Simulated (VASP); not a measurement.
# MgO (Fm-3m) in VASP: further runs, part 2 of 2

VASP 6.6.1. Earlier steps stand in the parts before.

### Step 3. Relaxation of cell and atoms, PBEsol, target pressure 30 GPa, at which the enthalpy is minimised

This run uses another cell than the first one, of 9.36 Å³/atom.

INCAR reads:

```
PREC     = Accurate       # precision mode
ENCUT    = 600            # plane-wave cutoff, eV
EDIFF    = 1E-7           # SCF threshold, eV
ISMEAR   = 0              # smearing method
SIGMA    = 0.01           # smearing width, eV
LREAL    = False          # projectors in reciprocal space
LASPH    = True           # aspherical terms in the spheres
NELM     = 120            # most SCF steps
ALGO     = Normal         # electronic algorithm
ISIF     = 3              # what is computed and relaxed
LWAVE    = False          # write WAVECAR
LCHARG   = False          # write CHGCAR
GGA      = PS             # functional
IBRION   = 2              # ionic algorithm
NSW      = 80             # ionic steps
EDIFFG   = -0.001         # ionic threshold
PSTRESS  = 300.0        
GGA_COMPAT= False        
NELMIN   = 4
```

KPOINTS reads:

```
regular mesh
0
Gamma
  10 10 10
```

POSCAR reads:

```
MgO
1.0
    0.0000000000      2.1070853427      2.1070853427
    2.1070853427      0.0000000000      2.1070853427
    2.1070853427      2.1070853427      0.0000000000
Mg O
1 1
Direct
    0.0000000000      0.0000000000      0.0000000000
    0.5000000000      0.5000000000      0.5000000000
```

Potentials or basis: VASP PAW PBE potentials, release 64 (Mg, O).

Started as:

```
$ cat potpaw_PBE.64/Mg/POTCAR potpaw_PBE.64/O/POTCAR > POTCAR
$ mpirun -np 1 vasp_std > vasp.out
```

OUTCAR:

```text
PREC = Accurate
   ENCUT = 600
   EDIFF = 1E-7
   ISMEAR = 0
   LREAL = False
   LASPH = True
   NELM = 120
   ISIF = 3
   GGA = PS
   IBRION = 2
   NSW = 80
   EDIFFG = -0.001
   PSTRESS = 300.0
   NELMIN = 4

 ion  position               nearest neighbor table
   1  0.000  0.000  0.000-   2 2.11   2 2.11   2 2.11   2 2.11   2 2.11   2 2.11
   2  0.500  0.500  0.500-   1 2.11   1 2.11   1 2.11   1 2.11   1 2.11   1 2.11

  LATTYP: Found a face centered cubic cell.
 ALAT       =     4.2141706854

  Lattice vectors:

 A1 = (   0.0000000000,   2.1070853427,   2.1070853427)
 A2 = (   2.1070853427,   0.0000000000,   2.1070853427)
 A3 = (   2.1070853427,   2.1070853427,   0.0000000000)

Analysis of symmetry for initial positions (statically):
=====================================================================
 Subroutine PRICEL returns:
 Original cell was already a primitive cell.

 Routine SETGRP: Setting up the symmetry group for a
 face centered cubic supercell.

 Subroutine GETGRP returns: Found 48 space group operations
 (whereof 48 operations were pure point group operations)
 out of a pool of 48 trial point group operations.

The static configuration has the point symmetry O_h .

Analysis of symmetry for dynamics (positions and initial velocities):
=====================================================================
 Subroutine PRICEL returns:
 Original cell was already a primitive cell.

 Routine SETGRP: Setting up the symmetry group for a
 face centered cubic supercell.

 Subroutine GETGRP returns: Found 48 space group operations
 (whereof 48 operations were pure point group operations)
 out of a pool of 48 trial point group operations.

The dynamic configuration has the point symmetry O_h .

 Subroutine INISYM returns: Found 48 space group operations
 (whereof 48 operations are pure point group operations),
 and found     1 'primitive' translations

----------------------------------------------------------------------------------------

                                     Primitive cell

  volume of cell :      18.7101

  direct lattice vectors                    reciprocal lattice vectors
     0.000000000  2.107085343  2.107085343    -0.237294613  0.237294613  0.237294613
     2.107085343  0.000000000  2.107085343     0.237294613 -0.237294613  0.237294613
     2.107085343  2.107085343  0.000000000     0.237294613  0.237294613 -0.237294613

  length of vectors
     2.979868669  2.979868669  2.979868669     0.411006325  0.411006325  0.411006325

  position of ions in fractional coordinates (direct lattice)
     0.000000000  0.000000000  0.000000000
     0.500000000  0.500000000  0.500000000

  ion indices of the primitive-cell ions
   primitive index   ion index
                 1           1
                 2           2

----------------------------------------------------------------------------------------

 KPOINTS: regular mesh
[... 47 lines left out ...]
  0.300000  0.300000  0.000000      6.000000
  0.400000  0.300000  0.000000     24.000000
 [... further k-points ...]
   k-points           NKPTS =     47   k-points in BZ     NKDIM =     47   number of bands    NBANDS=      8
   number of dos      NEDOS =    301   number of ions     NIONS =      2
   total plane-waves  NPLWV =  13824
   dimension x,y,z NGX =    24 NGY =   24 NGZ =   24
   dimension x,y,z NGXF=    48 NGYF=   48 NGZF=   48
   ions per type =               1   1
   NGX,Y,Z   is equivalent  to a cutoff of  13.39, 13.39, 13.39 a.u.
   NGXF,Y,Z  is equivalent  to a cutoff of  26.78, 26.78, 26.78 a.u.
 SYSTEM =  unknown system
   PREC   = accura    normal or accurate (medium, high low for compatibility)
   ISTART =      0    job   : 0-new  1-cont  2-samecut
   ICHARG =      2    charge: 1-file 2-atom 10-const
   ISPIN  =      1    spin polarized calculation?
   LNONCOLLINEAR =      F non collinear calculations
   LSORBIT =      F    spin-orbit coupling
   LASPH  =      T    aspherical Exc in radial PAW
   ENCUT  =  600.0 eV  44.10 Ry    6.64 a.u.   5.95  5.95  5.95*2*pi/ulx,y,z
   NELM   =    120;   NELMIN=  4; NELMDL= -5     # of ELM steps
   EDIFF  = 0.1E-06   stopping-criterion for ELM
   LREAL  =      F    real-space projection
   EDIFFG = -.1E-02   stopping-criterion for IOM
   NSW    =     80    number of steps for IOM
   IBRION =      2    ionic relax: 0-MD 1-quasi-New 2-CG
   NFREE  =      1    steps in history (QN), initial steepest desc. (CG)
   ISIF   =      3    stress and relaxation
   ISYM   =      2    0-nonsym 1-usesym 2-fastsym
   POTIM  = 0.5000    time-step for ionic-motion
   TEBEG  =    0.0;   TEEND  =   0.0 temperature during run
   PSTRESS=  300.0 pullay stress
   NELECT =       8.0000    total number of electrons
   NUPDOWN=      -1.0000    fix difference up-down
   EMIN   =  10.00;   EMAX   =-10.00  energy-range for DOS
   EFERMI =   0.00;   METHOD = LEGACY
   ISMEAR =     0;   SIGMA  =   0.01  broadening in eV -4-tet -1-fermi 0-gaus
   EFERMI_NEDOS =   21; number of points for ismear=-14 and -15
   IALGO  =     38    algorithm
   IMIX   =      4    mixing-type and parameters
     AMIX     =   0.40;   BMIX     =  1.00
     AMIX_MAG =   1.60;   BMIX_MAG =  1.00
  volume/ion in A,a.u.               =       9.36        63.13
  Fermi-wavevector in a.u.,A,eV,Ry     =   1.233330  2.330656 20.695868  1.521103
  Thomas-Fermi vector in A             =   2.368065
   LORBIT       =      0    0 simple, 1 ext, 2 COOP (PROOUT), +10 PAW based schemes
   GGA     = PS    functional components
   LHFCALC =     F    Hartree Fock is set to
   AEXX    =    0.0000 exact exchange contribution
   IVDW    =     0    specifies the selected vdW correction
   LEPSILON=     F    determine dielectric tensor
   LRPA    =     F    only Hartree local field effects (RPA)
 conjugate gradient relaxation of ions
 non-spin polarized calculation
 Gauss-broadening in eV      SIGMA  =   0.01
  energy-cutoff  :      600.00
  volume of cell :       18.71
 maximum number of plane-waves:       636
   NGX = 11   NGY = 11   NGZ = 11

--------------------------------------- Ionic step        1  -------------------------------------------

 number of electron       8.0000005 magnetization

 Free energy of the ion-electron system (eV)
  ---------------------------------------------------
  ext. energy  EPLUGINS =         0.00000000
  ---------------------------------------------------
  free energy    TOTEN  =       -12.51544627 eV

  energy without entropy =      -12.51544627  energy(sigma->0) =      -12.51544627

------------------------ aborting loop because EDIFF is reached ----------------------------------------

  FORCE on cell =-STRESS in cart. coord.  units (eV):
  Direction    XX          YY          ZZ          XY          YZ          ZX
  --------------------------------------------------------------------------------------
  -------------------------------------------------------------------------------------
  Total       -0.0837833     -0.0837833     -0.0837833      0.0000000      0.0000000     -0.0000000
  in kB       -7.1744966     -7.1744966     -7.1744966      0.0000000      0.0000000     -0.0000000
  external PRESSURE =    -307.1744966 kB  Pullay stress =     300.0000000 kB
[... 101 lines left out ...]
--------------------------------------- Ionic step        4  -------------------------------------------

 number of electron       8.0000000 magnetization

 Free energy of the ion-electron system (eV)
  ---------------------------------------------------
  ext. energy  EPLUGINS =         0.00000000
  ---------------------------------------------------
  free energy    TOTEN  =       -12.31511255 eV

  energy without entropy =      -12.31511255  energy(sigma->0) =      -12.31511255

 E-fermi :   4.3540     XC(G=0): -12.0172

 val. band max:        4.2193814289   @ k =   0.0000   0.0000   0.0000
 cond. band min:      10.3603284355   @ k =   0.0000   0.0000   0.0000
 fundamental gap:      6.1409470066
 Fermi energy:         4.3539698842

 k-point     1 :       0.0000    0.0000    0.0000
  band No.  band energies     occupation
      1     -13.7885      2.00000
      2       4.2194      2.00000
      3       4.2194      2.00000
      4       4.2194      2.00000
      5      10.3603      0.00000
      6      20.6341      0.00000
      7      20.6341      0.00000
      8      20.6341      0.00000
[... 243 lines left out ...]
 k-point    24 :       0.4000    0.3000    0.0000
  band No.  band energies     occupation
      1     -12.1658      2.00000
      2       0.0984      2.00000
      3       2.6740      2.00000
      4       2.9375      2.00000
      5      14.3535      0.00000
      6      15.4596      0.00000
      7      19.2794      0.00000
      8      24.1922      0.00000

 [... further k-points ...]

------------------------ aborting loop because EDIFF is reached ----------------------------------------

  FORCE on cell =-STRESS in cart. coord.  units (eV):
  Direction    XX          YY          ZZ          XY          YZ          ZX
  --------------------------------------------------------------------------------------
  -------------------------------------------------------------------------------------
  Total        3.0328924      3.0328924      3.0328924      0.0000000      0.0000000      0.0000000
  in kB      299.8586436    299.8586436    299.8586436      0.0000000      0.0000000      0.0000000
  external PRESSURE =      -0.1413564 kB  Pullay stress =     300.0000000 kB
[... 21 lines left out ...]
  energy  without entropy=      -12.3151125502  energy(sigma->0) =      -12.31511255

  enthalpy is  TOTEN    =        -9.2807904365 eV   P V=        3.0343221137

 reached required accuracy - stopping structural energy minimisation
```

It took 14 s on 1 thread of Intel Xeon Platinum 8375C at 2.90GHz (Ice Lake), shared host; peak memory 0.15 GiB.

Results:

```yaml
Free_energy: -12.3151 eV
Relaxed_volume: 8.10 Å³/atom
Relaxed_cell: a = 2.840 Å, b = 2.840 Å, c = 2.840 Å, α = 60.00°, β = 60.00°, γ = 60.00°
Space_group_after_relaxing_to_0.1_Å: Fm-3m (No. 225)
Energy_change_on_relaxing_the_run_minimises_the_enthalpy: +100.2 meV/atom
Ionic_steps: 4
Pressure_after_relaxing: 30.0 GPa
Band_gap_on_the_k_mesh: 6.14 eV
```

Step by step:
```
step  energy change (eV)  largest force (eV/Å)  pressure (GPa)  volume (Å³)
   1              0.0000                0.0000           -0.72        18.71
   2              0.8128                0.0000           75.44        14.26
   3              0.1917                0.0000           29.18        16.25
   4              0.2003                0.0000           29.99        16.21
```

Final structure:
```
Mg O
1.0
     0.00000    2.00851    2.00851
     2.00851    0.00000    2.00851
     2.00851    2.00851    0.00000
Mg O
1 1
Direct
  0.00000 0.00000 0.00000
  0.50000 0.50000 0.50000
```

Levels at points of the mesh, in eV from the valence-band top:
| k point | band 1 | band 2 | band 3 | band 4 | band 5 | band 6 | band 7 | band 8 |
| --- | --- | --- | --- | --- | --- | --- | --- | --- |
| (0.00, 0.00, 0.00) | -18.01 | 0.00 | 0.00 | 0.00 | 6.14 | 16.41 | 16.41 | 16.41 |
| (0.50, 0.00, 0.00) | -16.29 | -5.36 | -0.84 | -0.84 | 8.68 | 14.15 | 17.68 | 17.68 |
| (0.50, 0.50, 0.00) | -15.98 | -4.77 | -1.58 | -1.58 | 9.04 | 11.50 | 14.55 | 21.11 |

Caveat: the cell is relaxed towards a set pressure, so the run minimises the enthalpy, not the energy; the PAW data sets were made with another functional, which shifts forces and pressure a little.
